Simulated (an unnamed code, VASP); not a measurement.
# Two plane-wave programs on Sn

Contents of INCAR:

```
SYSTEM = Sn
  PREC = Accurate
  ENCUT = 600
  EDIFF = 1E-6
  ISMEAR = 0
  SIGMA = 0.1
  LREAL = .FALSE.
  LASPH = .TRUE.
  NELM = 100
  ALGO = Fast
  ISIF = 3
  LWAVE = .FALSE.
  LCHARG = .FALSE.
  GGA = PS
  IBRION = 2
  NSW = 100
  EDIFFG = -0.005
```

File KPOINTS:

```
regular mesh
0
G
  16 16 16
  0 0 0
```

Contents of POSCAR:

```
Sn
1.0
   -1.7265390000      1.7755470000      2.3383420000
    1.7265390000     -1.7755470000      2.3383420000
    1.7265390000      1.7755470000     -2.3383420000
Sn
1
Direct
    0.0000000000      0.0000000000      0.0000000000
```

Input for the unnamed code:

```yaml
crystal:
  lattice:
    - [-1.726539, 1.775547, 2.338342]
    - [1.726539, -1.775547, 2.338342]
    - [1.726539, 1.775547, -2.338342]
  atoms:
    - { symbol: Sn, position: [0.0, 0.0, 0.0] }
basis:
  ecutwfc: 420
kpoints:
  mp_grid: { grid: [16, 16, 16] }
hamiltonian:
  xc: pbesol
scf:
  occupations: { method: gaussian, width: 0.1 }
output:
  forces: true
  stress: true
  eigenvalues: true
relax:
  adjacent_minimum: "off"
  f_tol: 0.005
  max_steps: 80
  cell: { stress_tol: 0.05 }
```

Alike in both runs: task relaxation of cell and atoms; functional PBEsol; k mesh 16 × 16 × 16; occupations gaussian, width 0.1 eV; no spin polarisation.

|  | VASP | unnamed code |
| --- | --- | --- |
| version | VASP 6.6.1 | unnamed code |
| potentials or method | VASP PAW PBE potentials, release 64 (Sn_d) | scalar-relativistic, plane waves, PAW |
| plane-wave cutoff (eV) | 600 | 420 |
| valence electrons in the cell | 14 | 14 |

The unnamed code gave:

* gap on the k mesh at the Fermi level, each at its own relaxed structure (eV): none
* relaxed volume (Å³/atom): 26.40
* relaxed length of the cell vector where the two differ most in proportion (Å): 3.281

Task: Which values does VASP return?

Result: gap on the k mesh at the Fermi level, each at its own relaxed structure (eV): none; relaxed volume (Å³/atom): 26.43; relaxed length of the cell vector where the two differ most in proportion (Å): 3.282.

VASP's potentials were made for PBE, not for PBEsol. A gap of «none» marks a metal or a gap that the smearing closes.
